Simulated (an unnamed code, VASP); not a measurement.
# One calculation of Al2O3, two programs

```
Al O
1.0
     2.88432    0.00000    0.00000
    -1.44216    2.49790    0.00000
     0.00000    0.00000    9.33675
Al O
2 3
Direct
  0.00000 0.00000 0.14999
  0.00000 0.00000 0.85001
  0.33333 0.66667 0.22232
  0.66667 0.33333 0.00000
  0.33333 0.66667 0.77768
```

Alike in both runs: task relaxation of cell and atoms; functional PBE; dispersion D3(BJ); k mesh 12 × 12 × 4; occupations gaussian, width 0.02 eV; no spin polarisation.

```csv
,VASP,unnamed code
version,VASP 6.6.1,unnamed code
potentials or method,"VASP PAW PBE potentials, release 64 (Al, O)","scalar-relativistic, plane waves, PAW"
plane-wave cutoff (eV),600,420
valence electrons in the cell,24,24
```

```csv
,VASP,unnamed code,unnamed code less VASP
"gap on the k mesh at the Fermi level, each at its own relaxed structure (eV)",4.54,4.57,+0.023
relaxed volume (Å³/atom),10.35,10.40,+0.049
relaxed length of the cell vector where the two differ most in proportion (Å),7.267,7.301,+0.0343
```

Noted on VASP's run: the volume moved by over 15 %.

How long it took:

- unnamed code: 161 s of wall time on 1 thread of an Arm Neoverse V1, started by `dft run input.yaml --threads 1 --pin off --max-ram 2560MiB --backend cpu --events-out ev --progress --plain --runs-dir out`.

Each time is that of a single run on a shared host, so it is rough. The unnamed code's time covers its whole relaxation, of 20 steps. The unnamed code was a development build. These times show the scale of the cost.
